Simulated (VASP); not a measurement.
The system is LaS3.

```
CELL_PARAMETERS angstrom
4.39825 0.00000 0.00000
-2.19912 3.80899 0.00000
0.00000 0.00000 6.78322
ATOMIC_POSITIONS crystal
La 0.00000 0.00000 0.50000
S 0.33333 0.66667 0.00000
S 0.66667 0.33333 0.00000
S 0.00000 0.00000 0.00000
```

The cell was generated, and may not be a known phase.

| Property | Result |
| --- | --- |
| Program | VASP 6.6.1 |
| Task | relaxation of cell and atoms |
| Functional | PBE |
| Potentials or basis | VASP PAW PBE potentials, release 64 (La, S) |
| Cutoff | 600 eV |
| k mesh | 6 × 6 × 4 |
| Occupations | gaussian, width 0.1 eV |
| Spin | no spin polarisation |

At the start: pressure -1.6 GPa; volume 28.41 Å³/atom.

Problem. How do energy, volume and symmetry change on relaxing?

Solution. Over 11 steps the energy falls by 531.9 meV/atom and the volume is 27.67 Å³/atom (-2.6 %); space group P6/mmm (No. 191, to 0.1 Å) before and after.

Step by step:
```tsv
step	energy change (eV)	largest force (eV/Å)	pressure (GPa)	volume (Å³)
1	0.0000	0.0000	-1.62	113.64
2	-0.7865	0.0000	-2.76	108.50
3	0.8349	0.0000	24.38	87.71
4	-1.3359	0.0000	-1.74	104.71
5	-1.8630	0.0000	6.57	96.86
6	-1.8812	0.0000	4.42	98.18
7	-1.8812	0.0000	5.18	97.69
8	-2.0283	0.0000	2.19	110.07
9	-2.0755	0.0000	2.73	106.20
10	-2.0026	0.0000	-3.53	118.07
11	-2.1274	0.0000	-0.10	110.67
```

Final structure:
```xyz
4
Lattice="4.9782 0.0000 0.0000 -2.4891 4.3113 0.0000 0.0000 0.0000 5.1564" Properties=species:S:1:pos:R:3 pbc="T T T"
La    0.0000    0.0000    2.5782
S     0.0000    2.8742    0.0000
S     2.4891    1.4371    5.1564
S     0.0000    0.0000    0.0000
```

Caveat: a cell axis changed by over 15 % at a fixed basis, so the end point is rough; an odd number of electrons without spin polarisation forces a metal; a magnetic or distorted state may lie lower.

Run time: the PBE cell relaxation behind this (4 atoms in its input) needed 14 min on one MPI rank of virtual AMD Turin. Launch command: `mpirun -np 1 vasp_std > vasp.out`. The host was shared with other jobs.
